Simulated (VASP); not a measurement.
Here is a VASP 6.6.1 calculation.

INCAR

```
SYSTEM = Si
PREC     = Accurate       ! precision mode
ENCUT    = 520            ! plane-wave cutoff, eV
EDIFF    = 1E-7           ! SCF threshold, eV
ISMEAR   = 0              ! smearing method
SIGMA    = 0.02           ! smearing width, eV
LREAL    = Auto         
LASPH    = .True.         ! aspherical terms in the spheres
NELM     = 150            ! most SCF steps
ALGO     = Normal         ! electronic algorithm
ISIF     = 2              ! what is computed and relaxed
LWAVE    = .False.        ! write WAVECAR
LCHARG   = .True.         ! write CHGCAR
ISPIN    = 2              ! spin polarisation
MAGMOM   = 0 0 0 0 0 0 0 0 0 1 0 0 0 0 0 0 0 0 0 0 0 0 0 0 0 0 0 0 0 0 0 0 0 0 0 0 0 0 0 0 0 0 0 0 0 0 0 0 0 0 0 0 0 0 0 0 0 0 0 0 0 0 0 ! initial moments
LORBIT   = 11             ! projections on sites
LELF     = .True.         ! ELF
LVHAR    = .True.       
NELECT   = 251.0        
NBANDS   = 167            ! bands
```

Contents of KPOINTS:

```
Automatic mesh
0
Gamma
  1 1 1
  0 0 0
```

POSCAR

```
Si
1.0
   10.8600000000      0.0000000000      0.0000000000
    0.0000000000     10.8600000000      0.0000000000
    0.0000000000      0.0000000000     10.8600000000
Si
63
Direct
    0.4997423333     -0.0014992524     -0.0000331854
    0.6240218353      0.1256305742      0.1230287407
    0.7511503314      0.2499745771      0.0000238496
    0.8752562704      0.3749788241      0.1258123208
    0.7492924461      0.0004257235      0.2486704124
    0.8760129697      0.1241002127      0.3759815879
    0.0000267210     -0.0013971426     -0.0002417010
    0.1250318758      0.1241061906      0.1247471282
    0.2490010979      0.2512200628      0.0013898056
    0.3772373511      0.3724690839      0.1252017344
    0.4985239323      0.5006528013      0.0013588727
    0.6255448155      0.6246645786      0.1247483864
    0.7510454778      0.7496784884     -0.0002261116
    0.8753521911      0.8743114754      0.1247953830
    0.2500446697     -0.0005231778      0.2498042884
    0.3754190792      0.1226326703      0.3751593566
    0.4992676258      0.2504431851      0.2530692593
    0.6271105026      0.3742517228      0.3751672769
    0.7502194145      0.4996493409      0.2497919216
    0.8752425698      0.6236350630      0.3744613350
    0.5001880420     -0.0018974282      0.4999455368
    0.6250088935      0.1246154942      0.6247736218
    0.7515391039      0.2494721589      0.5000033511
    0.8760257142      0.3734346028      0.6253893145
    0.7498777341     -0.0001515335      0.7495858615
    0.8753059307      0.1236186112      0.8751103169
    0.0000596426      0.4979491398     -0.0002170157
    0.1223548745      0.6273318728      0.1219251947
    0.2517047484      0.7496334450     -0.0001422754
    0.3747221249      0.8744585627      0.1258120908
    0.0016349440      0.2511327434      0.2487708884
    0.1253062152      0.3723179581      0.3771099897
    0.3772116869      0.6241876663      0.3769353945
    0.4985100727      0.7480284202      0.2487924746
    0.6256004047      0.8736817883      0.3759307140
    0.0002343389     -0.0015320269      0.4994407040
    0.1233162720      0.1255999302      0.6237337410
    0.2533040786      0.2504290203      0.4990541099
    0.3754444008      0.3742849921      0.6267966386
    0.4992903217      0.4963826753      0.4990006707
    0.6240484346      0.6263608798      0.6237149180
    0.7511619229      0.7494779246      0.4994482534
    0.8753301985      0.8743455140      0.6257979246
    0.2489315256      0.0004727649      0.7489683086
    0.3762332852      0.1241318617      0.8757938554
    0.5002158607      0.2494651974      0.7512832905
    0.6256077154      0.3734390239      0.8757424659
    0.7492340061      0.5008009271      0.7490081396
    0.8752974181      0.6246758148      0.8750341584
    0.0001760385      0.7495010279      0.2514541288
    0.1260728051      0.8744025613      0.3744298599
    0.0015956505      0.5006227949      0.4983077405
    0.1250411618      0.6246439255      0.6253071913
    0.2490553053      0.7480539829      0.4982776695
    0.3762520385      0.8736171658      0.6253554439
    0.0002527336      0.2498667491      0.7509018975
    0.1260183238      0.3749534996      0.8749357000
    0.2500738926      0.4996452540      0.7499846276
    0.3747193709      0.6236935530      0.8749925411
    0.4998006010      0.7494112950      0.7508952338
    0.6261068949      0.8743682412      0.8750265448
    0.0000575189      0.7496798835      0.7507818277
    0.1250715431      0.8744148630      0.8750054952
```

Potentials or basis: VASP PAW LDA potentials, release 64 (Si).

The run is started by

```sh
$ cat potpaw_LDA.64/Si/POTCAR > POTCAR
$ mpirun -np 1 vasp_gam > vasp.out
```

(1) Estimate the site moments.

(2) What does it give for the largest force?

(3) Predict the net moment.

Results:

(1) Si +0.00, +0.01, -0.00, +0.10, +0.02 (each value once) μB.

(2) 0.011 eV/Å.

(3) 1.00 μB per cell.

Caveat: the k points lie up to 0.58 Å⁻¹ apart; the cell carries a net charge on a neutralising background, which shifts energy and pressure.

Cost: the LDA single point behind this (63 atoms in its input) needed 9.9 min on one MPI rank of AMD EPYC 7R13 (Zen 3). The host was shared with other jobs.
